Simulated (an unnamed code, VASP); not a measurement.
Two plane-wave programs on Li2ClF

POSCAR

```
Li2ClF
1.0
    3.2996851541      0.0000000000      0.0000000000
    0.0000000000      3.3431460528      0.0000000000
    0.0000000000      0.0000000000      4.6012771269
F Li Cl
1 2 1
Direct
    0.0000000000      0.0000000000      0.0000000000
    0.0000000000      0.0000000000      0.5000000000
    0.5000000000      0.5000000000      0.0000000000
    0.5000000000      0.5000000000      0.5000000000
```

File INCAR.step1:

```
SYSTEM = Li2ClF
PREC     = Accurate       ! precision mode
ENCUT    = 520            ! plane-wave cutoff, eV
EDIFF    = 1E-5           ! SCF threshold, eV
ISMEAR   = 0              ! smearing method
SIGMA    = 0.01           ! smearing width, eV
LREAL    = .False.        ! projectors in reciprocal space
LASPH    = .True.         ! aspherical terms in the spheres
NELM     = 80             ! most SCF steps
ALGO     = Normal         ! electronic algorithm
ISIF     = 2              ! what is computed and relaxed
LWAVE    = .True.         ! write WAVECAR
LCHARG   = .False.        ! write CHGCAR
NBANDS   = 18             ! bands
GGA      = PE             ! functional
KPAR     = 2
```

INCAR.step2

```
SYSTEM = Li2ClF
PREC     = Accurate       ! precision mode
ENCUT    = 520            ! plane-wave cutoff, eV
EDIFF    = 1E-6           ! SCF threshold, eV
ISMEAR   = 0              ! smearing method
SIGMA    = 0.01           ! smearing width, eV
LREAL    = .False.        ! projectors in reciprocal space
LASPH    = .True.         ! aspherical terms in the spheres
NELM     = 80             ! most SCF steps
ALGO     = Normal         ! electronic algorithm
ISIF     = 2              ! what is computed and relaxed
LWAVE    = .False.        ! write WAVECAR
LCHARG   = .False.        ! write CHGCAR
GGA      = PE             ! functional
LHFCALC  = .True.         ! exact exchange
HFSCREEN = 0.2079         ! screening, 1/A
PRECFOCK = Normal       
NBANDS   = 18             ! bands
ISTART   = 1            
KPAR     = 2
```

The input KPOINTS:

```
Automatic mesh
0
Gamma
  6 6 4
  0 0 0
```

Input for the unnamed code:

```yaml
crystal:
  lattice:
    - [3.2996851541, 0.0, 0.0]
    - [0.0, 3.3431460528, 0.0]
    - [0.0, 0.0, 4.6012771269]
  atoms:
    - { symbol: F, position: [0.0, 0.0, 0.0] }
    - { symbol: Li, position: [0.0, 0.0, 0.5] }
    - { symbol: Cl, position: [0.5, 0.5, 0.5] }
    - { symbol: Li, position: [0.5, 0.5, 0.0] }
kpoints:
  mp_grid: { grid: [6, 6, 4] }
  band_path:
    path:
      - [0.0, 0.0, 0.0]
      - [0.0, 0.5, 0.0]
      - [0.5, 0.5, 0.0]
      - [0.0, 0.0, 0.5]
      - [0.0, 0.5, 0.5]
      - [0.5, 0.5, 0.5]
      - [0.5, 0.0, 0.5]
    npoints: 1
hamiltonian:
  xc: hse06
scf:
  occupations: { method: fixed }
  n_extra_bands: 5
output:
  forces: true
  stress: true
  eigenvalues: true
```

Change from the starting cell: uniaxial_x strain -1.3%.

Alike in both runs: task single point; functional HSE06; k mesh 6 × 6 × 4; no spin polarisation.

```csv
,VASP,unnamed code
version,VASP 6.6.1,unnamed code
potentials or method,"VASP PAW PBE potentials, release 64 (F, Li_sv, Cl)","plane waves, PAW"
plane-wave cutoff (eV),520,420
occupations,"gaussian, width 0.01 eV",fixed
valence electrons in the cell,20,20
```

```csv
,VASP,unnamed code,unnamed code less VASP
gap on the k mesh at the Fermi level (eV),7.97,7.97,+0.003
```

The unnamed code's warnings: stress exchange threshold loose, stress scf threshold loose.

Noted on VASP's run: the cutoff is under 1.25 times that of the potentials, so the pressure is a little rough.

How long it took:

|  | unnamed code | VASP |
| --- | --- | --- |
| wall time | 24 s | not given |
| run on | 4 threads | 2 cores (one MPI rank each) |
| processor | Intel Xeon Platinum 8488C (Sapphire Rapids) | Intel Xeon Platinum 8259CL (Skylake/Cascade Lake) |
| launch command | `dft run input.yaml --threads 4 --pin off --max-ram 3686MiB --backend cpu --events-out ev --progress --plain --runs-dir out` | `mpirun -np 2 vasp_std > vasp.out` |

Each run was timed once on a host shared with other jobs, which can slow it. A run may also have computed things that aren't shown. The unnamed code was a development build.
